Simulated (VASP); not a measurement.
Input of a VASP 6.6.1 run:

File INCAR:

```
  PREC = Accurate
  ENCUT = 600
  EDIFF = 1E-6
  ISMEAR = 0
  SIGMA = 0.1
  LREAL = False
  LASPH = True
  NELM = 200
  ALGO = Normal
  ISIF = 2
  LWAVE = False
  LCHARG = True
  ISPIN = 2
  MAGMOM = 1 0 0
  LORBIT = 11
  LMAXMIX = 4
  GGA = PE
  LELF = True
  LVHAR = True
  NBANDS = 23
  GGA_COMPAT = False
```

Contents of KPOINTS:

```
Automatic mesh
0
Gamma
  6 6 4
```

Contents of POSCAR:

```
TaOF
1.0
    2.9863085757      0.0000000000      0.0000000000
    0.0000000000      2.9863085757      0.0000000000
    0.0000000000      0.0000000000      4.1855947042
Ta O F
1 1 1
Direct
    0.0000000000      0.0000000000      0.0000000000
    0.5000000000      0.5000000000      0.0000000000
    0.0000000000      0.0000000000      0.5000000000
```

Potentials or basis: VASP PAW PBE potentials, release 64 (Ta_pv, O, F).

Command:

```console
$ cat potpaw_PBE.64/Ta_pv/POTCAR potpaw_PBE.64/O/POTCAR potpaw_PBE.64/F/POTCAR > POTCAR
$ mpirun -np 1 vasp_std > vasp.out
```

Predict the band gap on the k mesh.

zero (filled and empty bands overlap).

Predict the pressure.

0.2 GPa.

Caveat: the k points lie up to 0.38 Å⁻¹ apart, too coarse for converged energies and pressures of a metal; spin-orbit coupling is left out, which moves the levels of the heavy elements.

The PBE single point behind this (3 atoms in its input) took 62 s (wall time) on one MPI rank of Intel Xeon 8481C. The host was shared with other jobs, which can slow a run.
